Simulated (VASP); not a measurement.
# SiW (CsCl type) (Pm-3m) in VASP: single point with LDA

Aim: the single point of SiW (CsCl type) with LDA.

Everything below comes from runs of VASP 6.6.1. Logs are shortened: lines on timing, memory, paths and dates and some standing lists are left out, and cuts for length are marked.

### Step 1. The cell of the first run

It takes space group Pm-3m (No. 221, cubic). Conventional cell: a = 3.013 Å, b = 3.013 Å, c = 3.013 Å, α = 90.00°, β = 90.00°, γ = 90.00°. W (site symmetry m-3m) has 8 Si at 2.61 Å and 6 W at 3.01 Å within 3.4 Å. Within 3.4 Å of Si (site symmetry m-3m) lie 8 W at 2.61 Å and 6 Si at 3.01 Å.

### Step 2. Single point, LDA

INCAR reads:

```
PREC = Accurate
ENCUT = 500
EDIFF = 1E-6
ISMEAR = -1
SIGMA = 0.05
LREAL = F
LASPH = T
NELM = 120
ALGO = Normal
ISIF = 2
LWAVE = F
LCHARG = T
LELF = T
LVHAR = T
NBANDS = 16
GGA_COMPAT = F
```

KPOINTS reads:

```
Automatic mesh
0
Gamma
  13 13 13
```

POSCAR reads:

```
SiW
1.0
    3.0130646200      0.0000000000      0.0000000000
    0.0000000000      3.0130646200      0.0000000000
    0.0000000000      0.0000000000      3.0130646200
W Si
1 1
Direct
    0.0000000000      0.0000000000      0.0000000000
    0.5000000000      0.5000000000      0.5000000000
```

Potentials or basis: VASP PAW LDA potentials, release 64 (W_sv, Si).

Run with:

```sh
$ cat potpaw_LDA.64/W_sv/POTCAR potpaw_LDA.64/Si/POTCAR > POTCAR
$ mpirun -np 1 vasp_std > vasp.out
```

OUTCAR:

```text
PREC = Accurate
   ENCUT = 500
   EDIFF = 1E-6
   ISMEAR = -1
   LREAL = F
   LASPH = T
   NELM = 120
   ISIF = 2

 ion  position               nearest neighbor table
   1  0.000  0.000  0.000-   2 2.61   2 2.61   2 2.61   2 2.61   2 2.61   2 2.61   2 2.61   2 2.61

   2  0.500  0.500  0.500-   1 2.61   1 2.61   1 2.61   1 2.61   1 2.61   1 2.61   1 2.61   1 2.61

  LATTYP: Found a simple cubic cell.
 ALAT       =     3.0130646200

  Lattice vectors:

 A1 = (   3.0130646200,   0.0000000000,   0.0000000000)
 A2 = (   0.0000000000,   3.0130646200,   0.0000000000)
 A3 = (   0.0000000000,   0.0000000000,   3.0130646200)

Analysis of symmetry for initial positions (statically):
=====================================================================
 Subroutine PRICEL returns:
 Original cell was already a primitive cell.

 Routine SETGRP: Setting up the symmetry group for a
 simple cubic supercell.

 Subroutine GETGRP returns: Found 48 space group operations
 (whereof 48 operations were pure point group operations)
 out of a pool of 48 trial point group operations.

The static configuration has the point symmetry O_h .

Analysis of symmetry for dynamics (positions and initial velocities):
=====================================================================
 Subroutine PRICEL returns:
 Original cell was already a primitive cell.

 Routine SETGRP: Setting up the symmetry group for a
 simple cubic supercell.

 Subroutine GETGRP returns: Found 48 space group operations
 (whereof 48 operations were pure point group operations)
 out of a pool of 48 trial point group operations.

The dynamic configuration has the point symmetry O_h .

 Subroutine INISYM returns: Found 48 space group operations
 (whereof 48 operations are pure point group operations),
 and found     1 'primitive' translations

----------------------------------------------------------------------------------------

                                     Primitive cell

  volume of cell :      27.3543

  direct lattice vectors                    reciprocal lattice vectors
     3.013064620  0.000000000  0.000000000     0.331888003  0.000000000  0.000000000
     0.000000000  3.013064620  0.000000000     0.000000000  0.331888003  0.000000000
     0.000000000  0.000000000  3.013064620     0.000000000  0.000000000  0.331888003

  length of vectors
     3.013064620  3.013064620  3.013064620     0.331888003  0.331888003  0.331888003

  position of ions in fractional coordinates (direct lattice)
     0.000000000  0.000000000  0.000000000
     0.500000000  0.500000000  0.500000000

  ion indices of the primitive-cell ions
   primitive index   ion index
                 1           1
                 2           2

----------------------------------------------------------------------------------------

 KPOINTS: Automatic mesh

Automatic generation of k-mesh.
 Grid dimensions read from file:
 generate k-points for:   13   13   13

 Generating k-lattice:

  Cartesian coordinates                     Fractional coordinates (reciprocal lattice)
     0.025529846  0.000000000  0.000000000     0.076923077  0.000000000  0.000000000
     0.000000000  0.025529846  0.000000000     0.000000000  0.076923077  0.000000000
     0.000000000  0.000000000  0.025529846     0.000000000  0.000000000  0.076923077

  Length of vectors
     0.025529846  0.025529846  0.025529846

  Shift w.r.t. Gamma in fractional coordinates (k-lattice)
     0.000000000  0.000000000  0.000000000

 Subroutine IBZKPT returns following result:
 ===========================================

 Found     84 irreducible k-points:

 Following reciprocal coordinates:
            Coordinates               Weight
  0.000000  0.000000  0.000000      1.000000
  0.076923  0.000000  0.000000      6.000000
  0.153846  0.000000  0.000000      6.000000
  0.230769  0.000000  0.000000      6.000000
  0.307692  0.000000  0.000000      6.000000
  0.384615  0.000000  0.000000      6.000000
[... 16 lines left out ...]
  0.307692  0.307692  0.000000     12.000000
  0.384615  0.307692  0.000000     24.000000
 [... further k-points ...]
   k-points           NKPTS =     84   k-points in BZ     NKDIM =     84   number of bands    NBANDS=     16
   number of dos      NEDOS =    301   number of ions     NIONS =      2
   total plane-waves  NPLWV =  13824
   dimension x,y,z NGX =    24 NGY =   24 NGZ =   24
   dimension x,y,z NGXF=    48 NGYF=   48 NGZF=   48
   ions per type =               1   1
   NGX,Y,Z   is equivalent  to a cutoff of  13.24, 13.24, 13.24 a.u.
   NGXF,Y,Z  is equivalent  to a cutoff of  26.48, 26.48, 26.48 a.u.
 SYSTEM =  unknown system
   PREC   = accura    normal or accurate (medium, high low for compatibility)
   ISTART =      0    job   : 0-new  1-cont  2-samecut
   ICHARG =      2    charge: 1-file 2-atom 10-const
   ISPIN  =      1    spin polarized calculation?
   LNONCOLLINEAR =      F non collinear calculations
   LSORBIT =      F    spin-orbit coupling
   LASPH  =      T    aspherical Exc in radial PAW
   ENCUT  =  500.0 eV  36.75 Ry    6.06 a.u.   5.49  5.49  5.49*2*pi/ulx,y,z
   NELM   =    120;   NELMIN=  2; NELMDL= -5     # of ELM steps
   EDIFF  = 0.1E-05   stopping-criterion for ELM
   LREAL  =      F    real-space projection
   EDIFFG = 0.1E-04   stopping-criterion for IOM
   NSW    =      0    number of steps for IOM
   IBRION =     -1    ionic relax: 0-MD 1-quasi-New 2-CG
   NFREE  =      0    steps in history (QN), initial steepest desc. (CG)
   ISIF   =      2    stress and relaxation
   ISYM   =      2    0-nonsym 1-usesym 2-fastsym
   POTIM  = 0.5000    time-step for ionic-motion
   TEBEG  =    0.0;   TEEND  =   0.0 temperature during run
   PSTRESS=    0.0 pullay stress
   NELECT =      18.0000    total number of electrons
   NUPDOWN=      -1.0000    fix difference up-down
   EMIN   =  10.00;   EMAX   =-10.00  energy-range for DOS
   EFERMI =   0.00;   METHOD = LEGACY
   ISMEAR =    -1;   SIGMA  =   0.05  broadening in eV -4-tet -1-fermi 0-gaus
   EFERMI_NEDOS =   21; number of points for ismear=-14 and -15
   IALGO  =     38    algorithm
   IMIX   =      4    mixing-type and parameters
     AMIX     =   0.40;   BMIX     =  1.00
     AMIX_MAG =   1.60;   BMIX_MAG =  1.00
  volume/ion in A,a.u.               =      13.68        92.30
  Fermi-wavevector in a.u.,A,eV,Ry     =   1.423936  2.690849 27.587098  2.027595
  Thomas-Fermi vector in A             =   2.544481
   LORBIT       =      0    0 simple, 1 ext, 2 COOP (PROOUT), +10 PAW based schemes
   GGA     = CA    functional components
   LHFCALC =     F    Hartree Fock is set to
   AEXX    =    0.0000 exact exchange contribution
   IVDW    =     0    specifies the selected vdW correction
   LEPSILON=     F    determine dielectric tensor
   LRPA    =     F    only Hartree local field effects (RPA)
 non-spin polarized calculation
  energy-cutoff  :      500.00
  volume of cell :       27.35
 maximum number of plane-waves:       739
 NGX is ok and might be reduce to    24

 number of electron      17.9999996 magnetization

 Free energy of the ion-electron system (eV)
  ---------------------------------------------------
  ext. energy  EPLUGINS =         0.00000000
  ---------------------------------------------------
  free energy    TOTEN  =       -19.98129685 eV

  energy without entropy =      -19.96339405  energy(sigma->0) =      -19.97234545

 E-fermi :  11.7568     XC(G=0): -13.1302

 val. band max:       11.7296091945   @ k =   0.4615   0.3077   0.3077
 cond. band min:      11.7738838645   @ k =   0.1538   0.1538   0.0000
 fundamental gap:      0.0442746700
 Fermi energy:        11.7567799499

 k-point     1 :       0.0000    0.0000    0.0000
  band No.  band energies     occupation
      1     -61.3446      2.00000
      2     -25.7222      2.00000
      3     -25.7222      2.00000
      4     -25.7222      2.00000
      5      -1.0584      2.00000
      6       7.8780      2.00000
[... 8 lines left out ...]
     15      22.6650      0.00000
     16      22.6650      0.00000

 k-point     2 :       0.0769    0.0000    0.0000
  band No.  band energies     occupation
      1     -61.3435      2.00000
      2     -25.7468      2.00000
      3     -25.7200      2.00000
      4     -25.7200      2.00000
      5      -0.9356      2.00000
      6       7.8695      2.00000
[... 8 lines left out ...]
     15      22.1536      0.00000
     16      23.0042      0.00000

 k-point     3 :       0.1538    0.0000    0.0000
  band No.  band energies     occupation
      1     -61.3404      2.00000
      2     -25.8144      2.00000
      3     -25.7140      2.00000
      4     -25.7140      2.00000
      5      -0.5748      2.00000
      6       7.7352      2.00000
[... 8 lines left out ...]
     15      22.0458      0.00000
     16      24.3029      0.00000

 k-point     4 :       0.2308    0.0000    0.0000
  band No.  band energies     occupation
      1     -61.3362      2.00000
      2     -25.9085      2.00000
      3     -25.7055      2.00000
      4     -25.7055      2.00000
      5       0.0040      2.00000
      6       7.2386      2.00000
[... 8 lines left out ...]
     15      22.2452      0.00000
     16      26.2203      0.00000

 k-point     5 :       0.3077    0.0000    0.0000
  band No.  band energies     occupation
      1     -61.3316      2.00000
      2     -26.0068      2.00000
      3     -25.6964      2.00000
      4     -25.6964      2.00000
      5       0.7730      2.00000
      6       6.3250      2.00000
[... 8 lines left out ...]
     15      22.3207      0.00000
     16      25.0503      0.00000

 k-point     6 :       0.3846    0.0000    0.0000
  band No.  band energies     occupation
      1     -61.3279      2.00000
      2     -26.0872      2.00000
      3     -25.6889      2.00000
      4     -25.6889      2.00000
      5       1.7002      2.00000
      6       5.1821      2.00000
[... 8 lines left out ...]
     15      22.1656      0.00000
     16      23.5931      0.00000

 k-point     7 :       0.4615    0.0000    0.0000
  band No.  band energies     occupation
      1     -61.3258      2.00000
      2     -26.1322      2.00000
      3     -25.6846      2.00000
      4     -25.6846      2.00000
      5       2.7299      2.00000
      6       4.0126      2.00000
[... 8 lines left out ...]
     15      21.7733      0.00000
     16      22.2780      0.00000

 k-point     8 :       0.0769    0.0769    0.0000
  band No.  band energies     occupation
      1     -61.3424      2.00000
      2     -25.7460      2.00000
      3     -25.7430      2.00000
      4     -25.7178      2.00000
      5      -0.8143      2.00000
      6       7.9078      2.00000
[... 8 lines left out ...]
     15      22.3774      0.00000
     16      22.8238      0.00000

 k-point     9 :       0.1538    0.0769    0.0000
  band No.  band energies     occupation
      1     -61.3393      2.00000
      2     -25.8120      2.00000
      3     -25.7382      2.00000
      4     -25.7118      2.00000
      5      -0.4577      2.00000
      6       7.8002      2.00000
[... 8 lines left out ...]
     15      22.5071      0.00000
     16      24.0983      0.00000
[... 172 lines left out ...]
 k-point    19 :       0.2308    0.2308    0.0000
  band No.  band energies     occupation
      1     -61.3279      2.00000
      2     -25.8939      2.00000
      3     -25.8808      2.00000
      4     -25.6889      2.00000
      5       0.9313      2.00000
      6       7.2997      2.00000
[... 8 lines left out ...]
     15      23.9958      0.00000
     16      24.5700      0.00000

 k-point    20 :       0.3077    0.2308    0.0000
  band No.  band energies     occupation
      1     -61.3234      2.00000
      2     -25.9838      2.00000
      3     -25.8755      2.00000
      4     -25.6800      2.00000
      5       1.5710      2.00000
      6       6.5621      2.00000
[... 8 lines left out ...]
     15      22.7091      0.00000
     16      24.1853      0.00000

 k-point    21 :       0.3846    0.2308    0.0000
  band No.  band energies     occupation
      1     -61.3197      2.00000
      2     -26.0621      2.00000
      3     -25.8662      2.00000
      4     -25.6725      2.00000
      5       2.2860      2.00000
      6       5.6809      2.00000
[... 8 lines left out ...]
     15      21.3368      0.00000
     16      24.2367      0.00000

 k-point    22 :       0.4615    0.2308    0.0000
  band No.  band energies     occupation
      1     -61.3176      2.00000
      2     -26.1059      2.00000
      3     -25.8609      2.00000
      4     -25.6683      2.00000
      5       2.9069      2.00000
      6       4.9645      2.00000
[... 8 lines left out ...]
     15      20.1808      0.00000
     16      24.4127      0.00000

 k-point    23 :       0.3077    0.3077    0.0000
  band No.  band energies     occupation
      1     -61.3190      2.00000
      2     -25.9764      2.00000
      3     -25.9650      2.00000
      4     -25.6711      2.00000
      5       2.0747      2.00000
      6       6.3920      2.00000
[... 8 lines left out ...]
     15      22.3674      0.00000
     16      24.7994      0.00000

 k-point    24 :       0.3846    0.3077    0.0000
  band No.  band energies     occupation
      1     -61.3153      2.00000
      2     -26.0485      2.00000
      3     -25.9600      2.00000
      4     -25.6637      2.00000
      5       2.5702      2.00000
      6       6.0158      2.00000
[... 8 lines left out ...]
     15      21.8674      0.00000
     16      25.6417      0.00000

 [... further k-points ...]
[... 5 lines left out ...]
  --------------------------------------------------------------------------------------
  -------------------------------------------------------------------------------------
  Total        0.1852680      0.1852680      0.1852680     -0.0000000     -0.0000000      0.0000000
  in kB       10.8513960     10.8513960     10.8513960     -0.0000000     -0.0000000      0.0000000
  external PRESSURE =      10.8513960 kB  Pullay stress =       0.0000000 kB

 VOLUME and BASIS-vectors are now :
 -----------------------------------------------------------------------------
  energy-cutoff  :      500.00
  volume of cell :       27.35
      direct lattice vectors                 reciprocal lattice vectors
     3.013064620  0.000000000  0.000000000     0.331888003  0.000000000  0.000000000
     0.000000000  3.013064620  0.000000000     0.000000000  0.331888003  0.000000000
     0.000000000  0.000000000  3.013064620     0.000000000  0.000000000  0.331888003

 POSITION                                       TOTAL-FORCE (eV/Angst)
 -----------------------------------------------------------------------------------
      0.00000      0.00000      0.00000         0.000000      0.000000      0.000000
      1.50653      1.50653      1.50653         0.000000      0.000000      0.000000
 -----------------------------------------------------------------------------------
    total drift:                                0.000000      0.000000      0.000000

  FREE ENERGIE OF THE ION-ELECTRON SYSTEM (eV)
  ---------------------------------------------------
  free  energy   TOTEN  =       -19.9812968548 eV

  energy  without entropy=      -19.9633940495  energy(sigma->0) =      -19.97234545
```

Wall time 27 s (1 thread of Intel Xeon 8481C, shared host); peak memory 0.15 GiB.

Results:

```
Free energy            : -19.9813 eV
Pressure               : 1.1 GPa
Band gap on the k mesh : zero (bands 9 and 10 overlap by 3.57 eV)
```

Levels at points of the mesh, in eV from the Fermi level:
```
           k point  band 5  band 6  band 7  band 8  band 9  band 10  band 11  band 12  band 13  band 14
(0.00, 0.00, 0.00)  -12.82   -3.88   -3.88    1.89    1.89     1.89     2.61     2.61     2.61     9.56
```

Caveat: spin-orbit coupling is left out, which moves the levels of the heavy elements.

The gap in the log of VASP goes by the Fermi energy; the results here count the filled bands.